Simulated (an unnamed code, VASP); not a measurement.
**One calculation of KScSe2, two programs**

```
K Se Sc
1.0
     4.17788    0.00000    0.00000
     0.00000    4.17788    0.00000
     0.00000    0.00000   12.18842
K Se Sc
2 4 2
Direct
  0.50000 0.00000 0.88911
  0.00000 0.50000 0.11089
  0.50000 0.00000 0.17476
  0.00000 0.50000 0.39783
  0.50000 0.00000 0.60217
  0.00000 0.50000 0.82524
  0.50000 0.00000 0.37468
  0.00000 0.50000 0.62532
```

Alike in both runs: task single point; functional PBE; k mesh 6 × 6 × 2; no spin polarisation.

|  | VASP | unnamed code |
| --- | --- | --- |
| version | VASP 6.6.1 | unnamed code |
| potentials or method | VASP PAW PBE potentials, release 64 (K_sv, Se, Sc_sv) | plane waves, PAW |
| plane-wave cutoff (eV) | 520 | 420 |
| occupations | gaussian, width 0.01 eV | fixed |
| valence electrons in the cell | 64 | 104 |

The unnamed code gave:

```
gap on the k mesh at the Fermi level (eV) : 0.40
pressure (GPa)                            : 0.7
rms of the force components (eV/Å)        : 0.033
```

Q: What did VASP give for the same quantities?

A: gap on the k mesh at the Fermi level (eV): 0.39; pressure (GPa): 0.9; rms of the force components (eV/Å): 0.043.

VASP's potentials hold 64 valence electrons a cell and the unnamed code's 104, so a difference there can come from the potentials and not from the codes.

Cost of the runs:

- unnamed code: 11 s of wall time on 2 threads of an Arm Neoverse V1, started by `dft run input.yaml --threads 2 --pin off --max-ram 3686MiB --backend cpu --events-out ev --progress --plain --runs-dir out`.

Each run was timed once on a shared host, so it is rough. A time includes anything else that the run computed. The unnamed code was a development build.
